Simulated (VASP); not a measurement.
# ZrNb2N4 (I4/mmm) in VASP: relaxation of cell and atoms with PBE

Aim: the relaxation of cell and atoms of ZrNb2N4 with PBE.

All numbers are computed with VASP 6.6.1; they aren't measurements. Logs are shortened: lines on timing, memory, paths and dates and some standing lists are left out, and cuts for length are marked.

**1. The cell of the first run**

Symmetry: I4/mmm, No. 139, tetragonal system. The conventional cell has a = 5.867 Å, b = 5.867 Å, c = 4.680 Å, α = 90.00°, β = 90.00°, γ = 90.00°. Zr (site symmetry 4/mmm) has 12 N at 2.50 to 2.86 Å and 8 Nb at 3.16 Å within 3.3 Å. Within 3.2 Å of Nb (site symmetry -4m2) lie 2 Nb at 2.34 Å and 8 N at 2.42 Å and 4 Zr at 3.16 Å. N (site symmetry m2m) has 4 N at 2.34 to 2.49 Å and 4 Nb at 2.42 Å and 3 Zr at 2.50 to 2.86 Å within 3.1 Å.

The cell was generated, and may not be a known phase.

**2. Relaxation of cell and atoms, PBE**

The input, INCAR:

```
SYSTEM = ZrNb2N4
  ALGO = Normal
  EDIFF = 1E-7
  EDIFFG = -0.08
  ENCUT = 600
  GGA = PE
  GGA_COMPAT = .FALSE.
  IBRION = 2
  ISIF = 3
  ISMEAR = 0
  LASPH = .TRUE.
  LCHARG = .FALSE.
  LREAL = .FALSE.
  LWAVE = .FALSE.
  NELM = 120
  NELMIN = 4
  NSW = 36
  PREC = Accurate
  SIGMA = 0.15
```

The input, KPOINTS:

```
k-points
0
G
  3 3 3
  0 0 0
```

The input, POSCAR:

```
ZrNb2N4
1.0
   -2.9333582400      2.9333582400      2.3400353000
    2.9333582400     -2.9333582400      2.3400353000
    2.9333582400      2.9333582400     -2.3400353000
Zr Nb N
1 2 4
Direct
    0.0000000000      0.0000000000      0.0000000000
    0.7500000000      0.2500000000      0.5000000000
    0.2500000000      0.7500000000      0.5000000000
    0.3008719400      0.3008719400      0.6017438800
    0.6991280600      0.6991280600      0.3982561200
    0.3008719400      0.6991280600      0.0000000000
    0.6991280600      0.3008719400      0.0000000000
```

Potentials or basis: VASP PAW PBE potentials, release 64 (Zr_sv, Nb_sv, N).

Started as:

```sh
$ cat potpaw_PBE.64/Zr_sv/POTCAR potpaw_PBE.64/Nb_sv/POTCAR potpaw_PBE.64/N/POTCAR > POTCAR
$ mpirun -np 1 vasp_std > vasp.out
```

OUTCAR:

```text
SYSTEM = ZrNb2N4
   EDIFF = 1E-7
   EDIFFG = -0.08
   ENCUT = 600
   GGA = PE
   IBRION = 2
   ISIF = 3
   ISMEAR = 0
   LASPH = .TRUE.
   LREAL = .FALSE.
   NELM = 120
   NELMIN = 4
   NSW = 36
   PREC = Accurate

 ion  position               nearest neighbor table
   1  0.000  0.000  0.000-   4 2.50   6 2.50   7 2.50   5 2.50   2 3.16   3 3.16   2 3.16   3 3.16
                             3 3.16   2 3.16   3 3.16   2 3.16
   2  0.750  0.250  0.500-   3 2.34   3 2.34   1 3.16   1 3.16   1 3.16   1 3.16
   3  0.250  0.750  0.500-   2 2.34   2 2.34   1 3.16   1 3.16   1 3.16   1 3.16
   4  0.301  0.301  0.602-   1 2.50
   5  0.699  0.699  0.398-   1 2.50
   6  0.301  0.699  0.000-   1 2.50
   7  0.699  0.301  0.000-   1 2.50

  LATTYP: Found a body centered tetragonal cell.
 ALAT       =     5.8667164800
 C/A-ratio  =     0.7977325333

  Lattice vectors:

 A1 = (  -2.9333582400,   2.9333582400,   2.3400353000)
 A2 = (   2.9333582400,  -2.9333582400,   2.3400353000)
 A3 = (   2.9333582400,   2.9333582400,  -2.3400353000)

Analysis of symmetry for initial positions (statically):
=====================================================================
 Subroutine PRICEL returns:
 Original cell was already a primitive cell.

 Routine SETGRP: Setting up the symmetry group for a
 body centered tetragonal supercell.

 Subroutine GETGRP returns: Found 16 space group operations
 (whereof 16 operations were pure point group operations)
 out of a pool of 16 trial point group operations.

The static configuration has the point symmetry D_4h.

Analysis of symmetry for dynamics (positions and initial velocities):
=====================================================================
 Subroutine PRICEL returns:
 Original cell was already a primitive cell.

 Routine SETGRP: Setting up the symmetry group for a
 body centered tetragonal supercell.

 Subroutine GETGRP returns: Found 16 space group operations
 (whereof 16 operations were pure point group operations)
 out of a pool of 16 trial point group operations.

The dynamic configuration has the point symmetry D_4h.

 Subroutine INISYM returns: Found 16 space group operations
 (whereof 16 operations are pure point group operations),
 and found     1 'primitive' translations

----------------------------------------------------------------------------------------

                                     Primitive cell

  volume of cell :      80.5402

  direct lattice vectors                    reciprocal lattice vectors
    -2.933358240  2.933358240  2.340035300     0.000000000  0.170453098  0.213671990
     2.933358240 -2.933358240  2.340035300     0.170453098  0.000000000  0.213671990
     2.933358240  2.933358240 -2.340035300     0.170453098  0.170453098  0.000000000

  length of vectors
     4.762871648  4.762871648  4.762871648     0.273331261  0.273331261  0.241057083

  position of ions in fractional coordinates (direct lattice)
     0.000000000  0.000000000  0.000000000
     0.750000000  0.250000000  0.500000000
     0.250000000  0.750000000  0.500000000
     0.300871940  0.300871940  0.601743880
     0.699128060  0.699128060  0.398256120
     0.300871940  0.699128060  0.000000000
     0.699128060  0.300871940  0.000000000

  ion indices of the primitive-cell ions
   primitive index   ion index
                 1           1
                 2           2
                 3           3
                 4           4
                 5           5
                 6           6
                 7           7

----------------------------------------------------------------------------------------

 KPOINTS: k-points

Automatic generation of k-mesh.
 Grid dimensions read from file:
 generate k-points for:    3    3    3

 Generating k-lattice:

  Cartesian coordinates                     Fractional coordinates (reciprocal lattice)
     0.000000000  0.056817699  0.071223997     0.333333333 -0.000000000  0.000000000
     0.056817699  0.000000000  0.071223997    -0.000000000  0.333333333  0.000000000
     0.056817699  0.056817699  0.000000000     0.000000000  0.000000000  0.333333333

  Length of vectors
     0.091110420  0.091110420  0.080352361

  Shift w.r.t. Gamma in fractional coordinates (k-lattice)
     0.000000000  0.000000000  0.000000000

 Subroutine IBZKPT returns following result:
 ===========================================

 Found      6 irreducible k-points:

 Following reciprocal coordinates:
            Coordinates               Weight
  0.000000  0.000000  0.000000      1.000000
  0.333333  0.000000 -0.000000      8.000000
  0.333333  0.333333 -0.000000      8.000000
 -0.333333  0.333333  0.000000      4.000000
 -0.333333  0.333333  0.333333      4.000000
 -0.333333 -0.333333  0.333333      2.000000
   k-points           NKPTS =      6   k-points in BZ     NKDIM =      6   number of bands    NBANDS=     34
   number of dos      NEDOS =    301   number of ions     NIONS =      7
   total plane-waves  NPLWV =  64000
   dimension x,y,z NGX =    40 NGY =   40 NGZ =   40
   dimension x,y,z NGXF=    80 NGYF=   80 NGZF=   80
   ions per type =               1   2   4
   NGX,Y,Z   is equivalent  to a cutoff of  13.96, 13.96, 13.96 a.u.
   NGXF,Y,Z  is equivalent  to a cutoff of  27.92, 27.92, 27.92 a.u.
 SYSTEM =  ZrNb2N4
   PREC   = accura    normal or accurate (medium, high low for compatibility)
   ISTART =      0    job   : 0-new  1-cont  2-samecut
   ICHARG =      2    charge: 1-file 2-atom 10-const
   ISPIN  =      1    spin polarized calculation?
   LNONCOLLINEAR =      F non collinear calculations
   LSORBIT =      F    spin-orbit coupling
   LASPH  =      T    aspherical Exc in radial PAW
   ENCUT  =  600.0 eV  44.10 Ry    6.64 a.u.   9.51  9.51  9.51*2*pi/ulx,y,z
   NELM   =    120;   NELMIN=  4; NELMDL= -5     # of ELM steps
   EDIFF  = 0.1E-06   stopping-criterion for ELM
   LREAL  =      F    real-space projection
   EDIFFG = -.8E-01   stopping-criterion for IOM
   NSW    =     36    number of steps for IOM
   IBRION =      2    ionic relax: 0-MD 1-quasi-New 2-CG
   NFREE  =      1    steps in history (QN), initial steepest desc. (CG)
   ISIF   =      3    stress and relaxation
   ISYM   =      2    0-nonsym 1-usesym 2-fastsym
   POTIM  = 0.5000    time-step for ionic-motion
   TEBEG  =    0.0;   TEEND  =   0.0 temperature during run
   PSTRESS=    0.0 pullay stress
   NELECT =      58.0000    total number of electrons
   NUPDOWN=      -1.0000    fix difference up-down
   EMIN   =  10.00;   EMAX   =-10.00  energy-range for DOS
   EFERMI =   0.00;   METHOD = LEGACY
   ISMEAR =     0;   SIGMA  =   0.15  broadening in eV -4-tet -1-fermi 0-gaus
   EFERMI_NEDOS =   21; number of points for ismear=-14 and -15
   IALGO  =     38    algorithm
   IMIX   =      4    mixing-type and parameters
     AMIX     =   0.40;   BMIX     =  1.00
     AMIX_MAG =   1.60;   BMIX_MAG =  1.00
  volume/ion in A,a.u.               =      11.51        77.64
  Fermi-wavevector in a.u.,A,eV,Ry     =   1.467394  2.772972 29.296664  2.153244
  Thomas-Fermi vector in A             =   2.583017
   LORBIT       =      0    0 simple, 1 ext, 2 COOP (PROOUT), +10 PAW based schemes
   GGA     = PE    functional components
   LHFCALC =     F    Hartree Fock is set to
   AEXX    =    0.0000 exact exchange contribution
   IVDW    =     0    specifies the selected vdW correction
   LEPSILON=     F    determine dielectric tensor
   LRPA    =     F    only Hartree local field effects (RPA)
 conjugate gradient relaxation of ions
 non-spin polarized calculation
 Gauss-broadening in eV      SIGMA  =   0.15
  energy-cutoff  :      600.00
  volume of cell :       80.54
 maximum number of plane-waves:      2701
 NGX is ok and might be reduce to    40

--------------------------------------- Ionic step        1  -------------------------------------------

 number of electron      57.9999999 magnetization

 Free energy of the ion-electron system (eV)
  ---------------------------------------------------
  ext. energy  EPLUGINS =         0.00000000
  ---------------------------------------------------
  free energy    TOTEN  =       -59.06342917 eV

  energy without entropy =      -59.02352316  energy(sigma->0) =      -59.04347616

------------------------ aborting loop because EDIFF is reached ----------------------------------------

  FORCE on cell =-STRESS in cart. coord.  units (eV):
  Direction    XX          YY          ZZ          XY          YZ          ZX
  --------------------------------------------------------------------------------------
  -------------------------------------------------------------------------------------
  Total      -13.0459543    -13.0459543     16.6574373      0.0000000      0.0000000      0.0000000
  in kB     -259.5217876   -259.5217876    331.3646372      0.0000000      0.0000000      0.0000000
  external PRESSURE =     -62.5596460 kB  Pullay stress =       0.0000000 kB
[... 104 lines left out ...]
  FREE ENERGIE OF THE ION-ELECTRON SYSTEM (eV)
  ---------------------------------------------------
  free  energy   TOTEN  =       -61.3700441737 eV

  energy  without entropy=      -61.3176994852  energy(sigma->0) =      -61.34387183

[... ionic steps 4 to 8 ...]

--------------------------------------- Ionic step        9  -------------------------------------------

 number of electron      58.0000002 magnetization

------------------------ aborting loop because EDIFF is reached ----------------------------------------

  FORCE on cell =-STRESS in cart. coord.  units (eV):
  Direction    XX          YY          ZZ          XY          YZ          ZX
  --------------------------------------------------------------------------------------
  -------------------------------------------------------------------------------------
  Total        1.9752274      1.9752274      3.6115706      0.0000000      0.0000000      0.0000000
  in kB       40.0210989     40.0210989     73.1758927      0.0000000      0.0000000      0.0000000
  external PRESSURE =      51.0726968 kB  Pullay stress =       0.0000000 kB
[... 26 lines left out ...]
  energy  without entropy=      -62.8614754835  energy(sigma->0) =      -62.88146225

--------------------------------------- Ionic step       10  -------------------------------------------

 number of electron      58.0000003 magnetization

 E-fermi :  10.0083     XC(G=0): -12.4314

 val. band max:        9.7601130125   @ k =  -0.3333   0.3333   0.3333
 cond. band min:      10.0281191795   @ k =   0.3333   0.0000  -0.0000
 fundamental gap:      0.2680061670
 Fermi energy:        10.0083100429

 k-point     1 :       0.0000    0.0000    0.0000
  band No.  band energies     occupation
      1     -45.5701      2.00000
      2     -45.3574      2.00000
      3     -38.4484      2.00000
      4     -22.2949      2.00000
      5     -21.6516      2.00000
      6     -21.6516      2.00000
[... 249 lines left out ...]
  energy  without entropy=      -62.8970718001  energy(sigma->0) =      -62.91546314

--------------------------------------- Ionic step       11  -------------------------------------------

 number of electron      58.0000004 magnetization

 Free energy of the ion-electron system (eV)
  ---------------------------------------------------
  ext. energy  EPLUGINS =         0.00000000
  ---------------------------------------------------
  free energy    TOTEN  =       -62.93583785 eV

  energy without entropy =      -62.90071638  energy(sigma->0) =      -62.91827712

 E-fermi :   9.9616     XC(G=0): -12.4183

 val. band max:        9.7385939687   @ k =  -0.3333   0.3333   0.3333
 cond. band min:       9.9690666066   @ k =   0.3333   0.0000  -0.0000
 fundamental gap:      0.2304726379
 Fermi energy:         9.9616291189

 k-point     1 :       0.0000    0.0000    0.0000
  band No.  band energies     occupation
      1     -45.5989      2.00000
      2     -45.3949      2.00000
      3     -38.4491      2.00000
      4     -22.3007      2.00000
      5     -21.6790      2.00000
      6     -21.6790      2.00000
[... 245 lines left out ...]
  FREE ENERGIE OF THE ION-ELECTRON SYSTEM (eV)
  ---------------------------------------------------
  free  energy   TOTEN  =       -62.9358378527 eV

  energy  without entropy=      -62.9007163815  energy(sigma->0) =      -62.91827712

 reached required accuracy - stopping structural energy minimisation
```

Wall time 9.3 min (1 thread of Intel Xeon 8481C, shared host); peak memory 0.26 GiB.

What came out:

```yaml
Free_energy: -62.9358 eV
Relaxed_volume: 11.50 Å³/atom
Relaxed_cell: a = 4.711 Å, b = 4.711 Å, c = 4.711 Å, α = 109.14°, β = 109.14°, γ = 110.13°
Space_group_after_relaxing_to_0.1_Å: I4/mmm (No. 139)
Energy_gained_by_relaxing: 553.2 meV/atom
Ionic_steps: 11
Pressure_after_relaxing: 0.2 GPa
Largest_force_after_relaxing: 0.005 eV/Å
Band_gap_on_the_k_mesh: zero (bands 29 and 30 overlap by 0.30 eV)
```

Forces on the atoms (eV/Å):
```
Zr   0.000  0.000  0.000
Nb   0.000  0.000  0.000
Nb   0.000  0.000  0.000
N   -0.003 -0.003  0.000
N    0.003  0.003  0.000
N    0.003 -0.003  0.000
N   -0.003  0.003  0.000
```

The path:
| step | energy change (eV) | largest force (eV/Å) | pressure (GPa) | volume (Å³) |
| --- | --- | --- | --- | --- |
| 1 | 0.0000 | 1.8980 | -6.26 | 80.54 |
| 2 | -2.7529 | 2.6798 | 10.52 | 74.37 |
| 3 | -2.3066 | 1.4774 | 29.74 | 71.20 |
| 4 | -2.7818 | 2.4620 | 15.07 | 73.46 |
| 5 | -3.3941 | 0.4982 | -0.32 | 82.25 |
| 6 | -3.5494 | 0.5353 | 2.74 | 79.44 |
| 7 | -3.8327 | 0.4350 | -4.45 | 81.81 |
| 8 | -3.8482 | 0.4557 | -3.52 | 81.41 |
| 9 | -3.8380 | 0.3429 | 5.11 | 79.07 |
| 10 | -3.8704 | 0.1032 | 0.23 | 80.34 |
| 11 | -3.8724 | 0.0048 | 0.22 | 80.49 |

Final structure:
```cif
data_structure
_symmetry_space_group_name_H-M 'P 1'
_symmetry_Int_Tables_number 1
_cell_length_a 4.7113
_cell_length_b 4.7113
_cell_length_c 4.7113
_cell_angle_alpha 109.142
_cell_angle_beta 109.142
_cell_angle_gamma 110.132
_cell_volume 80.49
loop_
_atom_site_label
_atom_site_type_symbol
_atom_site_fract_x
_atom_site_fract_y
_atom_site_fract_z
_atom_site_occupancy
Zr1 Zr 0.00000 0.00000 0.00000 1
Nb1 Nb 0.75000 0.25000 0.50000 1
Nb2 Nb 0.25000 0.75000 0.50000 1
N1 N 0.26787 0.26787 0.53575 1
N2 N 0.73213 0.73213 0.46425 1
N3 N 0.26787 0.73213 0.00000 1
N4 N 0.73213 0.26787 0.00000 1
```

Levels at points of the mesh, in eV from the Fermi level:
```
           k point  band 25  band 26  band 27  band 28  band 29  band 30  band 31  band 32  band 33  band 34
(0.00, 0.00, 0.00)    -1.19    -1.13    -0.47    -0.47    -0.37     0.32     0.33     1.28     1.28     1.49
```

Caveat: the k points lie up to 0.55 Å⁻¹ apart in the final cell.

The gap in the log of VASP goes by the Fermi energy; the results here count the filled bands.